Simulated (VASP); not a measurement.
# In2GaAs3 (I-4m2) in VASP: relaxation of cell and atoms with PBEsol

Aim: the relaxation of cell and atoms of In2GaAs3 with PBEsol.

Everything below comes from runs of VASP 6.6.1. Logs are shortened: lines on timing, memory, paths and dates and some standing lists are left out, and cuts for length are marked.

**1. The cell of the first run**

Symmetry: I-4m2, No. 119, tetragonal system. Conventional cell: a = 4.280 Å, b = 4.280 Å, c = 18.120 Å, α = 90.00°, β = 90.00°, γ = 90.00°. Within 3.5 Å of In (site symmetry 2mm) lie 4 As at 2.66 to 2.67 Å. Ga (site symmetry -4m2) has 4 As at 2.54 Å within 3.4 Å. As (site symmetry -4m2) has 4 In at 2.66 Å within 3.5 Å. As (site symmetry 2mm) has 2 Ga at 2.54 Å and 2 In at 2.67 Å within 3.4 Å.

**2. Relaxation of cell and atoms, PBEsol**

INCAR reads:

```
SYSTEM = In2GaAs3
PREC     = Accurate       ! precision mode
ENCUT    = 570            ! plane-wave cutoff, eV
EDIFF    = 1E-7           ! SCF threshold, eV
ISMEAR   = 0              ! smearing method
SIGMA    = 0.1            ! smearing width, eV
LREAL    = .FALSE.        ! projectors in reciprocal space
LASPH    = .TRUE.         ! aspherical terms in the spheres
NELM     = 120            ! most SCF steps
ALGO     = Normal         ! electronic algorithm
ISIF     = 3              ! what is computed and relaxed
LWAVE    = .FALSE.        ! write WAVECAR
LCHARG   = .FALSE.        ! write CHGCAR
GGA      = PS             ! functional
IBRION   = 2              ! ionic algorithm
NSW      = 80             ! ionic steps
EDIFFG   = -0.01          ! ionic threshold
GGA_COMPAT= .FALSE.      
NELMIN   = 4            
KPAR     = 2
```

KPOINTS reads:

```
regular mesh
0
G
  2 2 2
  0 0 0
```

POSCAR reads:

```
In2GaAs3
1.0
   -2.1401840000      2.1401840000      9.0600640000
    2.1401840000     -2.1401840000      9.0600640000
    2.1401840000      2.1401840000     -9.0600640000
In Ga As
2 1 3
Direct
    0.3367560000      0.3367560000      0.0000000000
    0.6632440000      0.6632440000      0.0000000000
    0.0000000000      0.0000000000      0.0000000000
    0.2500000000      0.7500000000      0.5000000000
    0.5754750000      0.0754750000      0.5000000000
    0.9245250000      0.4245250000      0.5000000000
```

Potentials or basis: VASP PAW PBE potentials, release 64 (In_d, Ga_d, As).

Launch:

```console
$ cat potpaw_PBE.64/In_d/POTCAR potpaw_PBE.64/Ga_d/POTCAR potpaw_PBE.64/As/POTCAR > POTCAR
$ mpirun -np 8 vasp_std > vasp.out
```

OUTCAR:

```text
SYSTEM = In2GaAs3
   PREC = Accurate
   ENCUT = 570
   EDIFF = 1E-7
   ISMEAR = 0
   LREAL = .FALSE.
   LASPH = .TRUE.
   NELM = 120
   ISIF = 3
   GGA = PS
   IBRION = 2
   NSW = 80
   EDIFFG = -0.01
   NELMIN = 4

 ion  position               nearest neighbor table
   1  0.337  0.337  0.000-   4 2.66   4 2.66   6 2.67   6 2.67
   2  0.663  0.663  0.000-   4 2.66   4 2.66   5 2.67   5 2.67
   3  0.000  0.000  0.000-   6 2.54   5 2.54   5 2.54   6 2.54
   4  0.250  0.750  0.500-   2 2.66   1 2.66   1 2.66   2 2.66
   5  0.575  0.075  0.500-   3 2.54   3 2.54   2 2.67   2 2.67
   6  0.925  0.425  0.500-   3 2.54   3 2.54   1 2.67   1 2.67

  LATTYP: Found a body centered tetragonal cell.
 ALAT       =     4.2803680000
 C/A-ratio  =     4.2333107808

  Lattice vectors:

 A1 = (  -2.1401840000,   2.1401840000,   9.0600640000)
 A2 = (   2.1401840000,  -2.1401840000,   9.0600640000)
 A3 = (   2.1401840000,   2.1401840000,  -9.0600640000)

Analysis of symmetry for initial positions (statically):
=====================================================================
 Subroutine PRICEL returns:
 Original cell was already a primitive cell.

 Routine SETGRP: Setting up the symmetry group for a
 body centered tetragonal supercell.

 Subroutine GETGRP returns: Found  8 space group operations
 (whereof  8 operations were pure point group operations)
 out of a pool of 16 trial point group operations.

The static configuration has the point symmetry D_2d.

Analysis of symmetry for dynamics (positions and initial velocities):
=====================================================================
 Subroutine PRICEL returns:
 Original cell was already a primitive cell.

 Routine SETGRP: Setting up the symmetry group for a
 body centered tetragonal supercell.

 Subroutine GETGRP returns: Found  8 space group operations
 (whereof  8 operations were pure point group operations)
 out of a pool of 16 trial point group operations.

The dynamic configuration has the point symmetry D_2d.

 Subroutine INISYM returns: Found  8 space group operations
 (whereof  8 operations are pure point group operations),
 and found     1 'primitive' translations

----------------------------------------------------------------------------------------

                                     Primitive cell

  volume of cell :     165.9944

  direct lattice vectors                    reciprocal lattice vectors
    -2.140184000  2.140184000  9.060064000     0.000000000  0.233624772  0.055187248
     2.140184000 -2.140184000  9.060064000     0.233624772  0.000000000  0.055187248
     2.140184000  2.140184000 -9.060064000     0.233624772  0.233624772  0.000000000

  length of vectors
     9.552252865  9.552252865  9.552252865     0.240054508  0.240054508  0.330395322

  position of ions in fractional coordinates (direct lattice)
     0.336756000  0.336756000  0.000000000
     0.663244000  0.663244000  0.000000000
     0.000000000  0.000000000  0.000000000
     0.250000000  0.750000000  0.500000000
     0.575475000  0.075475000  0.500000000
     0.924525000  0.424525000  0.500000000

  ion indices of the primitive-cell ions
   primitive index   ion index
                 1           1
                 2           2
                 3           3
                 4           4
                 5           5
                 6           6

----------------------------------------------------------------------------------------

 KPOINTS: regular mesh

Automatic generation of k-mesh.
 Grid dimensions read from file:
 generate k-points for:    2    2    2

 Generating k-lattice:

  Cartesian coordinates                     Fractional coordinates (reciprocal lattice)
     0.000000000  0.116812386  0.027593624     0.500000000  0.000000000  0.000000000
     0.116812386  0.000000000  0.027593624     0.000000000  0.500000000  0.000000000
     0.116812386  0.116812386  0.000000000     0.000000000  0.000000000  0.500000000

  Length of vectors
     0.120027254  0.120027254  0.165197661

  Shift w.r.t. Gamma in fractional coordinates (k-lattice)
     0.000000000  0.000000000  0.000000000

 Subroutine IBZKPT returns following result:
 ===========================================

 Found      4 irreducible k-points:

 Following reciprocal coordinates:
            Coordinates               Weight
  0.000000  0.000000  0.000000      1.000000
  0.500000  0.000000  0.000000      4.000000
  0.500000  0.500000  0.000000      2.000000
  0.500000  0.500000  0.500000      1.000000
   k-points           NKPTS =      4   k-points in BZ     NKDIM =      4   number of bands    NBANDS=     32
   number of dos      NEDOS =    301   number of ions     NIONS =      6
   total plane-waves  NPLWV = 512000
   dimension x,y,z NGX =    80 NGY =   80 NGZ =   80
   dimension x,y,z NGXF=   160 NGYF=  160 NGZF=  160
   ions per type =               2   1   3
   NGX,Y,Z   is equivalent  to a cutoff of  13.92, 13.92, 13.92 a.u.
   NGXF,Y,Z  is equivalent  to a cutoff of  27.85, 27.85, 27.85 a.u.
 SYSTEM =  In2GaAs3
   PREC   = accura    normal or accurate (medium, high low for compatibility)
   ISTART =      0    job   : 0-new  1-cont  2-samecut
   ICHARG =      2    charge: 1-file 2-atom 10-const
   ISPIN  =      1    spin polarized calculation?
   LNONCOLLINEAR =      F non collinear calculations
   LSORBIT =      F    spin-orbit coupling
   LASPH  =      T    aspherical Exc in radial PAW
   ENCUT  =  570.0 eV  41.89 Ry    6.47 a.u.  18.60 18.60 18.60*2*pi/ulx,y,z
   NELM   =    120;   NELMIN=  4; NELMDL= -5     # of ELM steps
   EDIFF  = 0.1E-06   stopping-criterion for ELM
   LREAL  =      F    real-space projection
   EDIFFG = -.1E-01   stopping-criterion for IOM
   NSW    =     80    number of steps for IOM
   IBRION =      2    ionic relax: 0-MD 1-quasi-New 2-CG
   NFREE  =      1    steps in history (QN), initial steepest desc. (CG)
   ISIF   =      3    stress and relaxation
   ISYM   =      2    0-nonsym 1-usesym 2-fastsym
   POTIM  = 0.5000    time-step for ionic-motion
   TEBEG  =    0.0;   TEEND  =   0.0 temperature during run
   PSTRESS=    0.0 pullay stress
   NELECT =      54.0000    total number of electrons
   NUPDOWN=      -1.0000    fix difference up-down
   EMIN   =  10.00;   EMAX   =-10.00  energy-range for DOS
   EFERMI =   0.00;   METHOD = LEGACY
   ISMEAR =     0;   SIGMA  =   0.10  broadening in eV -4-tet -1-fermi 0-gaus
   EFERMI_NEDOS =   21; number of points for ismear=-14 and -15
   IALGO  =     38    algorithm
   IMIX   =      4    mixing-type and parameters
     AMIX     =   0.40;   BMIX     =  1.00
     AMIX_MAG =   1.60;   BMIX_MAG =  1.00
  volume/ion in A,a.u.               =      27.67       186.70
  Fermi-wavevector in a.u.,A,eV,Ry     =   1.125922  2.127684 17.248107  1.267700
  Thomas-Fermi vector in A             =   2.262601
   LORBIT       =      0    0 simple, 1 ext, 2 COOP (PROOUT), +10 PAW based schemes
   GGA     = PS    functional components
   LHFCALC =     F    Hartree Fock is set to
   AEXX    =    0.0000 exact exchange contribution
   IVDW    =     0    specifies the selected vdW correction
   LEPSILON=     F    determine dielectric tensor
   LRPA    =     F    only Hartree local field effects (RPA)
 conjugate gradient relaxation of ions
 non-spin polarized calculation
 Gauss-broadening in eV      SIGMA  =   0.10
  energy-cutoff  :      570.00
  volume of cell :      165.99
 maximum number of plane-waves:      5156
 NGX is ok and might be reduce to    80

--------------------------------------- Ionic step        1  -------------------------------------------

 number of electron      54.0000005 magnetization

 Free energy of the ion-electron system (eV)
  ---------------------------------------------------
  ext. energy  EPLUGINS =         0.00000000
  ---------------------------------------------------
  free energy    TOTEN  =       -24.05038538 eV

  energy without entropy =      -24.03421596  energy(sigma->0) =      -24.04230067

------------------------ aborting loop because EDIFF is reached ----------------------------------------

  FORCE on cell =-STRESS in cart. coord.  units (eV):
  Direction    XX          YY          ZZ          XY          YZ          ZX
  --------------------------------------------------------------------------------------
  -------------------------------------------------------------------------------------
  Total        1.5492806      1.5492806     -3.3179457      0.0000000     -0.0000000      0.0000000
  in kB       14.9536493     14.9536493    -32.0247963      0.0000000     -0.0000000      0.0000000
  external PRESSURE =      -0.7058325 kB  Pullay stress =       0.0000000 kB
[... 101 lines left out ...]
  FREE ENERGIE OF THE ION-ELECTRON SYSTEM (eV)
  ---------------------------------------------------
  free  energy   TOTEN  =       -24.3600460741 eV

  energy  without entropy=      -24.3589757578  energy(sigma->0) =      -24.35951092

 E-fermi :   3.9337     XC(G=0):  -9.3515

 val. band max:        3.7048934120   @ k =   0.0000   0.0000   0.0000
 cond. band min:       4.1657039342   @ k =   0.0000   0.0000   0.0000
 fundamental gap:      0.4608105222
 Fermi energy:         3.9337235396

 k-point     1 :       0.0000    0.0000    0.0000
  band No.  band energies     occupation
      1     -10.7002      2.00000
      2     -10.6787      2.00000
      3     -10.6787      2.00000
      4     -10.6782      2.00000
      5     -10.5524      2.00000
      6     -10.4450      2.00000
[... 129 lines left out ...]
     31       5.9143      0.00000
     32       7.0177      0.00000

 E-fermi :   3.8763     XC(G=0):  -9.5747

 val. band max:        3.7956648120   @ k =   0.0000   0.0000   0.0000
 cond. band min:       3.9354628490   @ k =   0.0000   0.0000   0.0000
 fundamental gap:      0.1397980370
 Fermi energy:         3.8762742798

 k-point     1 :       0.0000    0.0000    0.0000
  band No.  band energies     occupation
      1     -10.3971      2.00000
      2     -10.3855      2.00000
      3     -10.3646      2.00000
      4     -10.3646      2.00000
      5     -10.2553      2.00000
      6     -10.1762      2.00000
[... 129 lines left out ...]
     31       6.0704      0.00000
     32       7.1787      0.00000

 E-fermi :  12.5468     XC(G=0): -12.3788

 val. band max:       12.5435129895   @ k =   0.0000   0.0000   0.0000
 cond. band min:      12.5834322000   @ k =   0.5000   0.0000   0.0000
 fundamental gap:      0.0399192106
 Fermi energy:        12.5467653149

 k-point     1 :       0.0000    0.0000    0.0000
  band No.  band energies     occupation
      1     -11.9880      2.00000
      2      -8.7815      2.00000
      3      -8.7815      2.00000
      4      -7.4150      2.00000
      5      -6.5734      2.00000
      6      -6.5734      2.00000
[... 129 lines left out ...]
     31      16.7906      0.00000
     32      17.5906      0.00000

[... ionic steps 4 to 34 ...]

--------------------------------------- Ionic step       35  -------------------------------------------

 number of electron      54.0000002 magnetization

------------------------ aborting loop because EDIFF is reached ----------------------------------------
[... 75 lines left out ...]
--------------------------------------- Ionic step       37  -------------------------------------------

 number of electron      54.0000002 magnetization

 Free energy of the ion-electron system (eV)
  ---------------------------------------------------
  ext. energy  EPLUGINS =         0.00000000
  ---------------------------------------------------
  free energy    TOTEN  =       -25.57204625 eV

  energy without entropy =      -25.55794151  energy(sigma->0) =      -25.56499388

 E-fermi :   5.9907     XC(G=0): -10.4582

 val. band max:        5.2078669359   @ k =   0.5000   0.5000   0.5000
 cond. band min:       5.9906652423   @ k =   0.5000   0.5000   0.0000
 fundamental gap:      0.7827983064
 Fermi energy:         5.9906652422

 k-point     1 :       0.0000    0.0000    0.0000
  band No.  band energies     occupation
      1      -9.0732      2.00000
      2      -9.0170      2.00000
      3      -8.9592      2.00000
      4      -8.9592      2.00000
      5      -8.9425      2.00000
      6      -8.5621      2.00000
[... 162 lines left out ...]
  FREE ENERGIE OF THE ION-ELECTRON SYSTEM (eV)
  ---------------------------------------------------
  free  energy   TOTEN  =       -25.5720462537 eV

  energy  without entropy=      -25.5579415141  energy(sigma->0) =      -25.56499388

 reached required accuracy - stopping structural energy minimisation
```

It took 14 min on 8 MPI ranks of Intel Xeon Platinum 8259CL at 2.50GHz (Skylake/Cascade Lake), shared host; peak memory 0.44 GiB.

Results:

```yaml
Free_energy: -25.5720 eV
Relaxed_volume: 22.09 Å³/atom
Relaxed_cell: a = 6.197 Å, b = 6.197 Å, c = 6.197 Å, α = 131.02°, β = 131.02°, γ = 71.79°
Space_group_after_relaxing_to_0.1_Å: I-4m2 (No. 119)
Pressure_after_relaxing: 0.0 GPa
Largest_force_after_relaxing: 0.010 eV/Å
Band_gap_on_the_k_mesh: zero (bands 27 and 28 overlap by 3.21 eV)
```

Forces on the atoms (eV/Å):
```
In   0.000  0.000 -0.010
In   0.000  0.000  0.010
Ga   0.000  0.000  0.000
As   0.000  0.000  0.000
As   0.000  0.000  0.002
As   0.000  0.000 -0.002
```

Final structure:
```
In Ga As
1.0
    -2.56913    2.56913    5.02050
     2.56913   -2.56913    5.02050
     2.56913    2.56913   -5.02050
In Ga As
2 1 3
Direct
  0.33441 0.33441 0.00000
  0.66559 0.66559 0.00000
  0.00000 0.00000 0.00000
  0.25000 0.75000 0.50000
  0.54370 0.04370 0.50000
  0.95630 0.45630 0.50000
```

Caveat: the k points lie up to 0.69 Å⁻¹ apart in the final cell, too coarse for converged energies and pressures of a metal; the volume moved by over 15 % at a fixed basis, so the end points are rough; the PAW data sets were made with another functional, which shifts forces and pressure a little; spin-orbit coupling is left out, which moves the levels of the heavy elements.

The gap in the log of VASP goes by the Fermi energy; the results here count the filled bands.